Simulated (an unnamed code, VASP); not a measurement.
**One calculation of Y, two programs**

POSCAR

```
Y
1.0
    5.4480017026      0.0000000000      0.0000000000
   -2.7240008513      4.7181078743      0.0000000000
    0.0000000000      0.0000000000      3.3983516050
Y
3
Direct
    0.0000000000      0.0000000000      0.0000000000
    0.3333333333      0.6666666667      0.5000000000
    0.6666666667      0.3333333333      0.5000000000
```

File INCAR.step1:

```
SYSTEM = Y
  PREC = Accurate
  ENCUT = 550
  ISMEAR = -1
  SIGMA = 0.1
  LREAL = .False.
  LASPH = .True.
  NELM = 120
  NBANDS = 24
  GGA = PE
  ALGO = Normal
  EDIFF = 1E-5
  LWAVE = .True.
  LCHARG = .False.
  GGA_COMPAT = .False.
```

File INCAR.step2:

```
SYSTEM = Y
  PREC = Accurate
  ENCUT = 550
  EDIFF = 1E-6
  ISMEAR = -1
  SIGMA = 0.1
  LREAL = .False.
  LASPH = .True.
  NELM = 120
  ALGO = Normal
  ISIF = 2
  LWAVE = .False.
  LCHARG = .True.
  METAGGA = R2SCAN
  LMIXTAU = .True.
  LELF = .True.
  LVHAR = .True.
  NBANDS = 24
  ISTART = 1
  GGA_COMPAT = .False.
```

Contents of KPOINTS:

```
regular mesh
0
Gamma
  7 7 10
  0 0 0
```

Input for the unnamed code:

```yaml
crystal:
  lattice:
    - [5.4480017026, 0.0, 0.0]
    - [-2.7240008513, 4.7181078743, 0.0]
    - [0.0, 0.0, 3.398351605]
  atoms:
    - { symbol: "Y", position: [0.0, 0.0, 0.0] }
    - { symbol: "Y", position: [0.3333333333, 0.6666666667, 0.5] }
    - { symbol: "Y", position: [0.6666666667, 0.3333333333, 0.5] }
hamiltonian:
  xc: r2scan
  pseudopotentials:
    kind: paw
    paw:
      "Y": "pseudopotentials/Y.paw"
basis:
  ecutwfc: 500
  fft_grid_basis: typed
kpoints:
  mp_grid: { grid: [7, 7, 10], shift: [0, 0, 0] }
magnetization:
  spin_polarized: false
scf:
  occupations: { method: fermi_dirac, width: 0.1 }
  lower_state_search: "off"
output:
  stress: true
```

Alike in both runs: task single point; functional r2SCAN; k mesh 7 × 7 × 10; occupations fermi-dirac, width 0.1 eV; no spin polarisation.

|  | VASP | unnamed code |
| --- | --- | --- |
| version | VASP 6.6.1 | unnamed code |
| potentials or method | VASP PAW PBE potentials, release 64 (Y_sv) | plane waves (500 eV) with PAW, scalar-relativistic |
| plane-wave cutoff (eV) | 550 | 500 |
| valence electrons in the cell | 33 | 33 |

VASP gave:

| Property | Result |
| --- | --- |
| pressure (GPa) | 6.2 |
| traceless stress, the component that is largest in VASP (GPa) | -0.39 |

Q: Which values does the unnamed code return?

A: Pressure (GPa): 6.1; traceless stress, the component that is largest in VASP (GPa): -0.41.

VASP's potentials were made for PBE, not for r2SCAN. With one functional, cell and mesh, what is left measures potentials, basis and numerics.

Time and hardware:

- unnamed code: 16 s of wall time on 1 thread of an Intel Xeon Platinum 8259CL (Skylake/Cascade Lake), started by `dft run input.yaml --threads 1 --pin off --max-ram 3584MiB --backend cpu --events-out ev --progress --plain --runs-dir out`.

Each run was timed once on a shared host, so it is rough. A time includes anything else that the run computed. The unnamed code was a development build.
